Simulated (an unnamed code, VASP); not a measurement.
**One calculation of YGaC2N2, two programs**

```
CELL_PARAMETERS angstrom
3.28004 -1.67396 0.00000
3.28004 1.67396 0.00000
-0.39207 0.00000 7.32385
ATOMIC_POSITIONS crystal
Y 0.00000 0.00000 0.50000
Ga 0.00000 0.00000 0.00000
C 0.58757 0.58757 0.17941
C 0.41243 0.41243 0.82059
N 0.67990 0.67990 0.33585
N 0.32010 0.32010 0.66415
```

Alike in both runs: task single point; functional PBE; k mesh 6 × 6 × 4; occupations gaussian, width 0.1 eV; collinear spin.

|  | VASP | unnamed code |
| --- | --- | --- |
| version | VASP 6.6.1 | unnamed code |
| potentials or method | VASP PAW PBE potentials, release 64 (Y_sv, Ga_d, C, N) | scalar-relativistic, plane waves, PAW |
| plane-wave cutoff (eV) | 520 | 420 |
| valence electrons in the cell | 42 | 42 |

The unnamed code gave:

* gap on the k mesh at the Fermi level (eV): none
* pressure (GPa): 0.0
* traceless stress, the component that is largest in VASP (GPa): 0.08
* rms of the force components (eV/Å): 0.003
* net moment per atom (μB): 0.00

Which values does VASP return?

gap on the k mesh at the Fermi level (eV): none; pressure (GPa): 0.2; traceless stress, the component that is largest in VASP (GPa): 0.49; rms of the force components (eV/Å): 0.066; net moment per atom (μB): 0.00.

Atom by atom the forces differ by 0.064 eV/Å (rms over components). A gap of «none» marks a metal or a gap that the smearing closes. With one functional, cell and mesh, what is left measures potentials, basis and numerics. The unnamed code's warnings: seeded moment not kept.

Cost of the runs:

- unnamed code: 25 s of wall time on 1 thread of an Arm Neoverse V1, started by `dft run input.yaml --threads 1 --pin off --max-ram 2560MiB --backend cpu --events-out ev --progress --plain --runs-dir out`.

Each run was timed once on a host shared with other jobs, which can slow it. A run may also have computed things that aren't shown. The unnamed code was a development build. These times show the scale of the cost.
